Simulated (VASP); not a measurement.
# CsH6 (P-62m) in VASP: relaxation of cell and atoms with PBE

Aim: the relaxation of cell and atoms of CsH6 with PBE.

Everything below comes from runs of VASP 6.6.1. Logs are shortened: lines on timing, memory, paths and dates and some standing lists are left out, and cuts for length are marked.

### 1 The cell of the first run

The structure is hexagonal, space group P-62m (No. 189). The conventional cell has a = 5.435 Å, b = 5.435 Å, c = 7.621 Å, α = 90.00°, β = 90.00°, γ = 120.00°. Cs (site symmetry -62m) has 24 H at 4.23 to 5.29 Å and 6 Cs at 5.43 Å within 5.5 Å. H (site symmetry m) has 1 H at 0.75 Å within 1.0 Å.

The cell was generated, and may not be a known phase.

### 2 Relaxation of cell and atoms, PBE

The input, INCAR:

```
PREC     = Accurate       # precision mode
ENCUT    = 600            # plane-wave cutoff, eV
EDIFF    = 1E-7           # SCF threshold, eV
ISMEAR   = 0              # smearing method
SIGMA    = 0.1            # smearing width, eV
LREAL    = F              # projectors in reciprocal space
LASPH    = T              # aspherical terms in the spheres
NELM     = 100            # most SCF steps
ALGO     = Normal         # electronic algorithm
ISIF     = 3              # what is computed and relaxed
LWAVE    = F              # write WAVECAR
LCHARG   = F              # write CHGCAR
GGA      = PE             # functional
IBRION   = 2              # ionic algorithm
NSW      = 100            # ionic steps
EDIFFG   = -0.01          # ionic threshold
```

The input, KPOINTS:

```
regular mesh
0
Gamma
  12 12 6
```

The input, POSCAR:

```
CsH6
1.0
    5.4349946741      0.0000000000      0.0000000000
   -2.7174973371      4.7068434572      0.0000000000
    0.0000000000      0.0000000000      7.6207174236
Cs H
1 6
Direct
    0.0000000000      0.0000000000      0.0000000000
    0.2888074594      0.9202326024      0.5000000000
    0.0797673976      0.3685748570      0.5000000000
    0.6314251430      0.7111925406      0.5000000000
    0.9202326024      0.2888074594      0.5000000000
    0.3685748570      0.0797673976      0.5000000000
    0.7111925406      0.6314251430      0.5000000000
```

Potentials or basis: VASP PAW PBE potentials, release 64 (Cs_sv, H).

Launch:

```
$ cat potpaw_PBE.64/Cs_sv/POTCAR potpaw_PBE.64/H/POTCAR > POTCAR
$ mpirun -np 1 vasp_std > vasp.out
```

OUTCAR:

```text
PREC = Accurate
   ENCUT = 600
   EDIFF = 1E-7
   ISMEAR = 0
   LREAL = F
   LASPH = T
   NELM = 100
   ISIF = 3
   GGA = PE
   IBRION = 2
   NSW = 100
   EDIFFG = -0.01

 ion  position               nearest neighbor table
   1  0.000  0.000  0.000-
   2  0.289  0.920  0.500-   6 0.75
   3  0.080  0.369  0.500-   5 0.75
   4  0.631  0.711  0.500-   7 0.75
   5  0.920  0.289  0.500-   3 0.75
   6  0.369  0.080  0.500-   2 0.75
   7  0.711  0.631  0.500-   4 0.75

  LATTYP: Found a hexagonal cell.
 ALAT       =     5.4349946741
 C/A-ratio  =     1.4021572937

  Lattice vectors:

 A1 = (   5.4349946741,   0.0000000000,   0.0000000000)
 A2 = (  -2.7174973371,   4.7068434572,   0.0000000000)
 A3 = (   0.0000000000,   0.0000000000,   7.6207174236)

Analysis of symmetry for initial positions (statically):
=====================================================================
 Subroutine PRICEL returns:
 Original cell was already a primitive cell.

 Routine SETGRP: Setting up the symmetry group for a
 hexagonal supercell.

 Subroutine GETGRP returns: Found 12 space group operations
 (whereof 12 operations were pure point group operations)
 out of a pool of 24 trial point group operations.

The static configuration has the point symmetry D_3h.

Analysis of symmetry for dynamics (positions and initial velocities):
=====================================================================
 Subroutine PRICEL returns:
 Original cell was already a primitive cell.

 Routine SETGRP: Setting up the symmetry group for a
 hexagonal supercell.

 Subroutine GETGRP returns: Found 12 space group operations
 (whereof 12 operations were pure point group operations)
 out of a pool of 24 trial point group operations.

The dynamic configuration has the point symmetry D_3h.

 Subroutine INISYM returns: Found 12 space group operations
 (whereof 12 operations are pure point group operations),
 and found     1 'primitive' translations

----------------------------------------------------------------------------------------

                                     Primitive cell

  volume of cell :     194.9507

  direct lattice vectors                    reciprocal lattice vectors
     5.434994674  0.000000000  0.000000000     0.183992821  0.106228305  0.000000000
    -2.717497337  4.706843457  0.000000000     0.000000000  0.212456609  0.000000000
     0.000000000  0.000000000  7.620717424     0.000000000  0.000000000  0.131221241

  length of vectors
     5.434994674  5.434994674  7.620717424     0.212456609  0.212456609  0.131221241

  position of ions in fractional coordinates (direct lattice)
     0.000000000  0.000000000  0.000000000
     0.288807459  0.920232602  0.500000000
     0.079767398  0.368574857  0.500000000
     0.631425143  0.711192541  0.500000000
     0.920232602  0.288807459  0.500000000
     0.368574857  0.079767398  0.500000000
     0.711192541  0.631425143  0.500000000

  ion indices of the primitive-cell ions
   primitive index   ion index
                 1           1
                 2           2
                 3           3
                 4           4
                 5           5
                 6           6
                 7           7

----------------------------------------------------------------------------------------

 KPOINTS: regular mesh

Automatic generation of k-mesh.
 Grid dimensions read from file:
 generate k-points for:   12   12    6

 Generating k-lattice:

  Cartesian coordinates                     Fractional coordinates (reciprocal lattice)
     0.015332735  0.008852359  0.000000000     0.083333333  0.000000000  0.000000000
     0.000000000  0.017704717  0.000000000     0.000000000  0.083333333  0.000000000
     0.000000000  0.000000000  0.021870207     0.000000000  0.000000000  0.166666667

  Length of vectors
     0.017704717  0.017704717  0.021870207

  Shift w.r.t. Gamma in fractional coordinates (k-lattice)
     0.000000000  0.000000000  0.000000000

 Subroutine IBZKPT returns following result:
 ===========================================

 Found     76 irreducible k-points:

 Following reciprocal coordinates:
            Coordinates               Weight
  0.000000  0.000000  0.000000      1.000000
  0.083333  0.000000  0.000000      6.000000
  0.166667  0.000000  0.000000      6.000000
  0.250000  0.000000  0.000000      6.000000
  0.333333  0.000000  0.000000      6.000000
  0.416667  0.000000  0.000000      6.000000
[... 16 lines left out ...]
  0.250000  0.000000  0.166667     12.000000
  0.333333  0.000000  0.166667     12.000000
 [... further k-points ...]
   k-points           NKPTS =     76   k-points in BZ     NKDIM =     76   number of bands    NBANDS=     11
   number of dos      NEDOS =    301   number of ions     NIONS =      7
   total plane-waves  NPLWV = 147456
   dimension x,y,z NGX =    48 NGY =   48 NGZ =   64
   dimension x,y,z NGXF=    96 NGYF=   96 NGZF=  128
   ions per type =               1   6
   NGX,Y,Z   is equivalent  to a cutoff of  14.68, 14.68, 13.96 a.u.
   NGXF,Y,Z  is equivalent  to a cutoff of  29.36, 29.36, 27.92 a.u.
 SYSTEM =  unknown system
   PREC   = accura    normal or accurate (medium, high low for compatibility)
   ISTART =      0    job   : 0-new  1-cont  2-samecut
   ICHARG =      2    charge: 1-file 2-atom 10-const
   ISPIN  =      1    spin polarized calculation?
   LNONCOLLINEAR =      F non collinear calculations
   LSORBIT =      F    spin-orbit coupling
   LASPH  =      T    aspherical Exc in radial PAW
   ENCUT  =  600.0 eV  44.10 Ry    6.64 a.u.  10.86 10.86 15.22*2*pi/ulx,y,z
   NELM   =    100;   NELMIN=  2; NELMDL= -5     # of ELM steps
   EDIFF  = 0.1E-06   stopping-criterion for ELM
   LREAL  =      F    real-space projection
   EDIFFG = -.1E-01   stopping-criterion for IOM
   NSW    =    100    number of steps for IOM
   IBRION =      2    ionic relax: 0-MD 1-quasi-New 2-CG
   NFREE  =      1    steps in history (QN), initial steepest desc. (CG)
   ISIF   =      3    stress and relaxation
   ISYM   =      2    0-nonsym 1-usesym 2-fastsym
   POTIM  = 0.5000    time-step for ionic-motion
   TEBEG  =    0.0;   TEEND  =   0.0 temperature during run
   PSTRESS=    0.0 pullay stress
   NELECT =      15.0000    total number of electrons
   NUPDOWN=      -1.0000    fix difference up-down
   EMIN   =  10.00;   EMAX   =-10.00  energy-range for DOS
   EFERMI =   0.00;   METHOD = LEGACY
   ISMEAR =     0;   SIGMA  =   0.10  broadening in eV -4-tet -1-fermi 0-gaus
   EFERMI_NEDOS =   21; number of points for ismear=-14 and -15
   IALGO  =     38    algorithm
   IMIX   =      4    mixing-type and parameters
     AMIX     =   0.40;   BMIX     =  1.00
     AMIX_MAG =   1.60;   BMIX_MAG =  1.00
  volume/ion in A,a.u.               =      27.85       187.94
  Fermi-wavevector in a.u.,A,eV,Ry     =   0.696301  1.315818  6.596581  0.484835
  Thomas-Fermi vector in A             =   1.779313
   LORBIT       =      0    0 simple, 1 ext, 2 COOP (PROOUT), +10 PAW based schemes
   GGA     = PE    functional components
   LHFCALC =     F    Hartree Fock is set to
   AEXX    =    0.0000 exact exchange contribution
   IVDW    =     0    specifies the selected vdW correction
   LEPSILON=     F    determine dielectric tensor
   LRPA    =     F    only Hartree local field effects (RPA)
 conjugate gradient relaxation of ions
 non-spin polarized calculation
 Gauss-broadening in eV      SIGMA  =   0.10
  energy-cutoff  :      600.00
  volume of cell :      194.95
 maximum number of plane-waves:      6530
 NGX is ok and might be reduce to    48

--------------------------------------- Ionic step        1  -------------------------------------------

 number of electron      14.9999999 magnetization

 Free energy of the ion-electron system (eV)
  ---------------------------------------------------
  ext. energy  EPLUGINS =         0.00000000
  ---------------------------------------------------
  free energy    TOTEN  =       -20.97445045 eV

  energy without entropy =      -20.96874483  energy(sigma->0) =      -20.97159764

------------------------ aborting loop because EDIFF is reached ----------------------------------------

  FORCE on cell =-STRESS in cart. coord.  units (eV):
  Direction    XX          YY          ZZ          XY          YZ          ZX
  --------------------------------------------------------------------------------------
  -------------------------------------------------------------------------------------
  Total        0.0710328      0.0710328      0.4321973     -0.0000000     -0.0000000      0.0000000
  in kB        0.5837737      0.5837737      3.5519587     -0.0000000     -0.0000000      0.0000000
  external PRESSURE =       1.5731687 kB  Pullay stress =       0.0000000 kB
[... 104 lines left out ...]
  FREE ENERGIE OF THE ION-ELECTRON SYSTEM (eV)
  ---------------------------------------------------
  free  energy   TOTEN  =       -20.9794903644 eV

  energy  without entropy=      -20.9736912914  energy(sigma->0) =      -20.97659083

 E-fermi :   0.0134     XC(G=0):  -4.9626

 val. band max:        0.0031323509   @ k =   0.3333   0.0833   0.3333
 cond. band min:       0.0470372746   @ k =   0.2500   0.1667   0.1667
 fundamental gap:      0.0439049237
 Fermi energy:         0.0134401455

 k-point     1 :       0.0000    0.0000    0.0000
  band No.  band energies     occupation
      1     -24.1608      2.00000
      2     -11.0134      2.00000
      3     -10.8915      2.00000
      4     -10.8915      2.00000
      5      -9.5689      2.00000
      6      -8.1830      2.00000
      7      -8.1830      2.00000
      8      -0.9570      2.00000
      9       0.7005      0.00000
     10       2.1699      0.00000
     11       2.2716      0.00000
[... 309 lines left out ...]
 k-point    24 :       0.3333    0.0000    0.1667
  band No.  band energies     occupation
      1     -24.1582      2.00000
      2     -11.0050      2.00000
      3     -10.9620      2.00000
      4     -10.9084      2.00000
      5      -9.2234      2.00000
      6      -8.5094      2.00000
      7      -8.3146      2.00000
      8      -0.1246      1.94901
      9       1.0104      0.00000
     10       1.1615      0.00000
     11       1.7821      0.00000

 [... further k-points ...]

[... ionic steps 4 to 23 ...]

--------------------------------------- Ionic step       24  -------------------------------------------

 number of electron      14.9999997 magnetization

------------------------ aborting loop because EDIFF is reached ----------------------------------------

  FORCE on cell =-STRESS in cart. coord.  units (eV):
  Direction    XX          YY          ZZ          XY          YZ          ZX
  --------------------------------------------------------------------------------------
  -------------------------------------------------------------------------------------
  Total       -0.0684359     -0.0684359      0.0561980      0.0000000     -0.0000000      0.0000000
  in kB       -0.4815511     -0.4815511      0.3954384      0.0000000     -0.0000000      0.0000000
  external PRESSURE =      -0.1892213 kB  Pullay stress =       0.0000000 kB
[... 67 lines left out ...]
  energy  without entropy=      -20.9971940127  energy(sigma->0) =      -21.00062134

--------------------------------------- Ionic step       26  -------------------------------------------

 number of electron      14.9999997 magnetization

 Free energy of the ion-electron system (eV)
  ---------------------------------------------------
  ext. energy  EPLUGINS =         0.00000000
  ---------------------------------------------------
  free energy    TOTEN  =       -21.00406562 eV

  energy without entropy =      -20.99719327  energy(sigma->0) =      -21.00062944

 E-fermi :  -0.1140     XC(G=0):  -4.8380

 val. band max:       -0.1160779798   @ k =   0.3333   0.0833   0.3333
 cond. band min:      -0.0908363751   @ k =   0.2500   0.1667   0.1667
 fundamental gap:      0.0252416047
 Fermi energy:        -0.1139784668

 k-point     1 :       0.0000    0.0000    0.0000
  band No.  band energies     occupation
      1     -24.2890      2.00000
      2     -11.1369      2.00000
      3     -11.0213      2.00000
      4     -11.0213      2.00000
      5      -9.5736      2.00000
      6      -8.1936      2.00000
      7      -8.1936      2.00000
      8      -1.1054      2.00000
      9       0.5180      0.00000
     10       1.9567      0.00000
     11       2.1710      0.00000
[... 309 lines left out ...]
 k-point    24 :       0.3333    0.0000    0.1667
  band No.  band energies     occupation
      1     -24.2864      2.00000
      2     -11.1284      2.00000
      3     -11.0896      2.00000
      4     -11.0377      2.00000
      5      -9.2309      2.00000
      6      -8.5189      2.00000
      7      -8.3247      2.00000
      8      -0.2614      1.96290
      9       0.8698      0.00000
     10       1.0761      0.00000
     11       1.6685      0.00000

 [... further k-points ...]
[... 5 lines left out ...]
  --------------------------------------------------------------------------------------
  -------------------------------------------------------------------------------------
  Total       -0.0391489     -0.0391489      0.0614084      0.0000000     -0.0000000      0.0000000
  in kB       -0.2766670     -0.2766670      0.4339756      0.0000000     -0.0000000      0.0000000
  external PRESSURE =      -0.0397861 kB  Pullay stress =       0.0000000 kB
[... 22 lines left out ...]
  FREE ENERGIE OF THE ION-ELECTRON SYSTEM (eV)
  ---------------------------------------------------
  free  energy   TOTEN  =       -21.0040656179 eV

  energy  without entropy=      -20.9971932720  energy(sigma->0) =      -21.00062944

 reached required accuracy - stopping structural energy minimisation
```

Wall time 31 min (1 thread of Intel Xeon 6975P-C (Granite Rapids), shared host); peak memory 0.57 GiB.

What came out:

```
Free energy                           : -21.0041 eV
Relaxed volume                        : 32.39 Å³/atom
Relaxed cell                          : a = 5.520 Å, b = 5.520 Å, c = 8.592 Å, α = 90.00°, β = 90.00°, γ = 120.00°
Space group after relaxing (to 0.1 Å) : P-62m (No. 189)
Energy gained by relaxing             : 4.2 meV/atom
Ionic steps                           : 26
Pressure after relaxing               : 0.0 GPa
Band gap on the k mesh                : zero (an odd number of electrons rules out a gap without spin polarisation)
```

Forces on the atoms (eV/Å):
```
Cs   0.000  0.000  0.000
H    0.001 -0.002  0.000
H    0.002  0.002  0.000
H   -0.002  0.001  0.000
H   -0.002 -0.001  0.000
H    0.001  0.002  0.000
H    0.002 -0.002  0.000
```

The path:
```
step  energy change (eV)  largest force (eV/Å)  pressure (GPa)  volume (Å³)
   1              0.0000                0.0087            0.16       194.95
   2             -0.0013                0.0073            0.16       195.72
   3             -0.0050                0.0558            0.17       198.05
   4             -0.0108                0.1549            0.20       202.73
   5             -0.0162                0.3617            0.26       212.22
   6             -0.0165                0.3568            0.25       212.38
   7             -0.0172                0.3420            0.24       212.83
   8             -0.0187                0.3126            0.22       213.75
   9             -0.0213                0.2541            0.18       215.59
  10             -0.0252                0.1390            0.10       219.28
  11             -0.0281                0.0842           -0.06       226.76
  12             -0.0281                0.0757           -0.05       226.46
  13             -0.0283                0.0681           -0.05       227.25
  14             -0.0288                0.0452           -0.05       229.62
  15             -0.0290                0.0015           -0.04       234.39
  16             -0.0291                0.0126           -0.04       232.97
  17             -0.0291                0.0015           -0.04       232.58
  18             -0.0292                0.0198           -0.02       232.07
  19             -0.0292                0.0131           -0.03       231.69
  20             -0.0294                0.0070           -0.03       230.53
  21             -0.0295                0.0464           -0.04       228.22
  22             -0.0295                0.0358           -0.04       228.84
  23             -0.0295                0.0307           -0.03       228.55
  24             -0.0296                0.0154           -0.02       227.69
  25             -0.0296                0.0155            0.01       225.99
  26             -0.0296                0.0025            0.00       226.71
```

Final structure:
```
CELL_PARAMETERS angstrom
5.51976 0.00000 0.00000
-2.75988 4.78025 0.00000
0.00000 0.00000 8.59216
ATOMIC_POSITIONS crystal
Cs 0.00000 0.00000 0.00000
H 0.28948 0.92152 0.50000
H 0.07848 0.36796 0.50000
H 0.63204 0.71052 0.50000
H 0.92152 0.28948 0.50000
H 0.36796 0.07848 0.50000
H 0.71052 0.63204 0.50000
```

Caveat: the volume moved by over 15 % at a fixed basis, so the end points are rough; spin-orbit coupling is left out, which moves the levels of the heavy elements; an odd number of electrons without spin polarisation forces a metal; a magnetic or distorted state may lie lower.

The gap in the log of VASP goes by the Fermi energy; the results here count the filled bands.